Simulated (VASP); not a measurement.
# CaB6 (P6/mmm) in VASP: notebook, part 2 of 2

VASP 6.6.1.

## Step 3: Single point, PBE

This run uses another cell than the first one, of 15.29 Å³/atom.

INCAR reads:

```
SYSTEM = CaB6
PREC     = Accurate       ! precision mode
ENCUT    = 500            ! plane-wave cutoff, eV
EDIFF    = 1E-6           ! SCF threshold, eV
ISMEAR   = 0              ! smearing method
SIGMA    = 0.2            ! smearing width, eV
LREAL    = .FALSE.        ! projectors in reciprocal space
LASPH    = .TRUE.         ! aspherical terms in the spheres
NELM     = 120            ! most SCF steps
ALGO     = Normal         ! electronic algorithm
ISIF     = 2              ! what is computed and relaxed
LWAVE    = .FALSE.        ! write WAVECAR
LCHARG   = .TRUE.         ! write CHGCAR
GGA      = PE             ! functional
LELF     = .TRUE.         ! ELF
LVHAR    = .TRUE.       
NBANDS   = 23             ! bands
GGA_COMPAT= .FALSE.
```

KPOINTS reads:

```
Automatic mesh
0
G
  4 4 5
  0 0 0
```

POSCAR reads:

```
CaB6
1.0
    5.8919053300      0.0000000000      0.0000000000
   -2.9459526650      5.1025396925      0.0000000000
    0.0000000000      0.0000000000      3.5598028795
Ca B
1 6
Direct
    0.0000000000      0.0000000000      0.5000000000
    0.5755284083      0.1510568166      0.0000000000
    0.8489431834      0.4244715917      0.0000000000
    0.5755284083      0.4244715917      0.0000000000
    0.4244715917      0.8489431834      0.0000000000
    0.1510568166      0.5755284083      0.0000000000
    0.4244715917      0.5755284083      0.0000000000
```

Potentials or basis: VASP PAW PBE potentials, release 64 (Ca_sv, B).

On the command line:

```console
$ cat potpaw_PBE.64/Ca_sv/POTCAR potpaw_PBE.64/B/POTCAR > POTCAR
$ mpirun -np 1 vasp_std > vasp.out
```

OUTCAR:

```text
SYSTEM = CaB6
   PREC = Accurate
   ENCUT = 500
   EDIFF = 1E-6
   ISMEAR = 0
   LREAL = .FALSE.
   LASPH = .TRUE.
   NELM = 120
   ISIF = 2
   GGA = PE

 ion  position               nearest neighbor table
   1  0.000  0.000  0.500-
   2  0.576  0.151  0.000-   5 1.54   4 1.61   3 1.61
   3  0.849  0.424  0.000-   6 1.54   4 1.61   2 1.61
   4  0.576  0.424  0.000-   7 1.54   3 1.61   2 1.61
   5  0.424  0.849  0.000-   2 1.54   6 1.61   7 1.61
   6  0.151  0.576  0.000-   3 1.54   7 1.61   5 1.61
   7  0.424  0.576  0.000-   4 1.54   6 1.61   5 1.61

  LATTYP: Found a hexagonal cell.
 ALAT       =     5.8919053300
 C/A-ratio  =     0.6041853492

  Lattice vectors:

 A1 = (   5.8919053300,   0.0000000000,   0.0000000000)
 A2 = (  -2.9459526650,   5.1025396925,   0.0000000000)
 A3 = (   0.0000000000,   0.0000000000,   3.5598028795)

Analysis of symmetry for initial positions (statically):
=====================================================================
 Subroutine PRICEL returns:
 Original cell was already a primitive cell.

[... 170 lines left out ...]
 cond. band min:       2.3750368576   @ k =   0.0000   0.0000   0.4000
 fundamental gap:      0.1015942264
 Fermi energy:         2.3046070446

 k-point     1 :       0.0000    0.0000    0.0000
  band No.  band energies     occupation
      1     -40.6805      2.00000
      2     -21.6533      2.00000
      3     -21.5639      2.00000
      4     -21.5639      2.00000
      5      -9.4002      2.00000
      6      -7.8869      2.00000
[... 301 lines left out ...]
     22       5.4370      0.00000
     23       6.0047      0.00000

------------------------ aborting loop because EDIFF is reached ----------------------------------------

  FORCE on cell =-STRESS in cart. coord.  units (eV):
  Direction    XX          YY          ZZ          XY          YZ          ZX
  --------------------------------------------------------------------------------------
  -------------------------------------------------------------------------------------
  Total        0.0811012      0.0811012      0.1095638      0.0000000      0.0000000      0.0000000
  in kB        1.2141429      1.2141429      1.6402482      0.0000000      0.0000000      0.0000000
  external PRESSURE =       1.3561780 kB  Pullay stress =       0.0000000 kB

 VOLUME and BASIS-vectors are now :
 -----------------------------------------------------------------------------
  energy-cutoff  :      500.00
  volume of cell :      107.02
      direct lattice vectors                 reciprocal lattice vectors
     5.891905330  0.000000000  0.000000000     0.169724384  0.097990419  0.000000000
    -2.945952665  5.102539692  0.000000000     0.000000000  0.195980837  0.000000000
     0.000000000  0.000000000  3.559802879     0.000000000  0.000000000  0.280914431

 POSITION                                       TOTAL-FORCE (eV/Angst)
 -----------------------------------------------------------------------------------
      0.00000      0.00000      1.77990        -0.000000      0.000000      0.000000
      2.94595      0.77077      0.00000        -0.000000     -0.016640      0.000000
      3.75142      2.16588      0.00000         0.014411      0.008320     -0.000000
      2.14049      2.16588      0.00000        -0.014411      0.008320     -0.000000
     -0.00000      4.33177      0.00000        -0.000000      0.016640     -0.000000
     -0.80547      2.93666      0.00000        -0.014411     -0.008320      0.000000
      0.80547      2.93666      0.00000         0.014411     -0.008320      0.000000
 -----------------------------------------------------------------------------------
    total drift:                               -0.000000     -0.000000     -0.000000

  FREE ENERGIE OF THE ION-ELECTRON SYSTEM (eV)
  ---------------------------------------------------
  free  energy   TOTEN  =       -37.9395206521 eV

  energy  without entropy=      -37.8348336027  energy(sigma->0) =      -37.88717713
```

It took 40 s on 1 thread of Intel Xeon 8259CL, shared host; peak memory 0.24 GiB.

Results:

- Free energy: -37.9395 eV
- Pressure: 0.1 GPa
- Largest force: 0.017 eV/Å
- Band gap on the k mesh: zero (bands 14 and 15 overlap by 1.14 eV)

Forces on the atoms (eV/Å):
```
Ca   0.000  0.000  0.000
B    0.000 -0.017  0.000
B    0.014  0.008  0.000
B   -0.014  0.008  0.000
B    0.000  0.017  0.000
B   -0.014 -0.008  0.000
B    0.014 -0.008  0.000
```

## Step 4: Single point, PBE

This run uses another cell than the first one, of 18.25 Å³/atom.

INCAR reads:

```
PREC = Accurate
ENCUT = 500
EDIFF = 1E-6
ISMEAR = 0
SIGMA = 0.2
LREAL = False
LASPH = True
NELM = 120
ALGO = Normal
ISIF = 2
LWAVE = False
LCHARG = False
GGA = PE
NBANDS = 23
GGA_COMPAT = False
```

KPOINTS reads:

```
regular mesh
0
Gamma
  4 4 5
```

POSCAR reads:

```
CaB6
1.0
    5.6475591273     -0.0000000031      0.0000000000
   -2.8237795609      4.8909296751      0.0000000000
    0.0000000000      0.0000000000      4.6244959413
Ca B
1 6
Direct
    0.0000000000      0.0000000000      0.5000000000
    0.7664383538      0.2335616462      0.5000000000
    0.7664383538      0.5328767076      0.5000000000
    0.4671232924      0.2335616462      0.5000000000
    0.2335616462      0.7664383538      0.5000000000
    0.2335616462      0.4671232924      0.5000000000
    0.5328767076      0.7664383538      0.5000000000
```

On the command line:

```console
$ cat potpaw_PBE.64/Ca_sv/POTCAR potpaw_PBE.64/B/POTCAR > POTCAR
$ mpirun -np 1 vasp_std > vasp.out
```

It took 36 s on 1 thread of Intel Xeon 8259CL, shared host; peak memory 0.25 GiB.

It converged, with:

```yaml
Free_energy: -30.4936 eV
Pressure: 0.2 GPa
Largest_force: 0.006 eV/Å
Band_gap_on_the_k_mesh: zero (bands 14 and 15 overlap by 1.39 eV)
```

Forces on the atoms (eV/Å):
```
Ca   0.000  0.000  0.000
B   -0.005  0.003  0.000
B    0.000 -0.006  0.000
B    0.005  0.003  0.000
B    0.005 -0.003  0.000
B    0.000  0.006  0.000
B   -0.005 -0.003  0.000
```

Stress tensor (GPa, compression positive):
```
0.14 0.00 0.00
0.00 0.14 0.00
0.00 0.00 0.32
```

Levels at points of the mesh, in eV from the Fermi level:
```tsv
k point	band 12	band 13	band 14	band 15	band 16	band 17
(0.00, 0.00, 0.00)	-3.37	-0.67	1.38	1.38	1.46	1.46
(0.50, 0.00, 0.00)	-2.69	-1.91	-1.65	0.25	0.66	0.85
```

## Step 5: Single point, PBE

This run uses another cell than the first one, of 14.44 Å³/atom.

INCAR reads:

```
  ALGO = Normal
  EDIFF = 1E-6
  ENCUT = 500
  GGA = PE
  GGA_COMPAT = False
  ISIF = 2
  ISMEAR = 0
  LASPH = True
  LCHARG = True
  LELF = True
  LREAL = False
  LVHAR = True
  LWAVE = False
  NBANDS = 23
  NELM = 120
  PREC = Accurate
  SIGMA = 0.2
```

KPOINTS reads:

```
k-points
0
Gamma
  5 5 4
```

POSCAR reads:

```
CaB6
1.0
    5.0805442120      0.0000000000      0.0000000000
   -2.5402721060      4.3998803526      0.0000000000
    0.0000000000      0.0000000000      4.5206162801
Ca B
1 6
Direct
    0.0000000000      0.0000000000      0.0000000000
    0.3359548654      0.0000000000      0.5000000000
    0.0000000000      0.3359548654      0.5000000000
    0.6640451346      0.6640451346      0.5000000000
    0.6640451346      0.0000000000      0.5000000000
    0.0000000000      0.6640451346      0.5000000000
    0.3359548654      0.3359548654      0.5000000000
```

On the command line:

```console
$ cat potpaw_PBE.64/Ca_sv/POTCAR potpaw_PBE.64/B/POTCAR > POTCAR
$ mpirun -np 1 vasp_std > vasp.out
```

Wall time 40 s (1 thread of Intel Xeon 8259CL, shared host); peak memory 0.24 GiB.

The run converged. Its results:

* Free energy: -38.6610 eV
* Pressure: 0.2 GPa
* Largest force: 0.004 eV/Å
* Band gap on the k mesh: zero (bands 14 and 15 overlap by 1.92 eV)

Forces in eV/Å, atoms in the order of the input:
```
Ca   0.000  0.000  0.000
B    0.004  0.000  0.000
B   -0.002  0.003  0.000
B   -0.002 -0.003  0.000
B   -0.004  0.000  0.000
B    0.002 -0.003  0.000
B    0.002  0.003  0.000
```

Levels at points of the mesh, in eV from the Fermi level:
```
           k point  band 10  band 11  band 12  band 13  band 14  band 15  band 16  band 17  band 18  band 19
(0.00, 0.00, 0.00)    -4.30    -3.77    -2.41     1.18     1.18     1.92     1.92     2.33     3.06     3.06
(0.00, 0.00, 0.50)    -3.94    -3.83    -3.70     1.42     1.42     2.02     2.02     2.20     2.20     3.63
```

## Step 6: Summary

```csv
cell,k mesh,gap on the mesh (eV),pressure (GPa),largest force (eV/Å)
"a = 5.044, b = 5.044, c = 4.559 Å, angles 90.0, 90.0, 120.0°, 7 atoms, atomic positions A",4 × 4 × 4,none,0.5,-
"a = 5.892, b = 5.892, c = 3.560 Å, angles 90.0, 90.0, 120.0°, 7 atoms, atomic positions B",4 × 4 × 5,none,0.1,0.02
"a = 5.648, b = 5.648, c = 4.624 Å, angles 90.0, 90.0, 120.0°, 7 atoms, atomic positions C",4 × 4 × 5,none,0.2,0.01
"a = 5.081, b = 5.081, c = 4.521 Å, angles 90.0, 90.0, 120.0°, 7 atoms, atomic positions D",5 × 5 × 4,none,0.2,-
```

Alike in all rows: task single point; level PBE; potentials or basis VASP PAW PBE potentials, release 64 (Ca_sv, B); no spin polarisation; cutoff (eV) 500; smearing gaussian 0.2 eV.

Total energies depend on the potentials used, so only differences within one code and one set of settings carry meaning.

The gap in the log of VASP goes by the Fermi energy; the results here count the filled bands.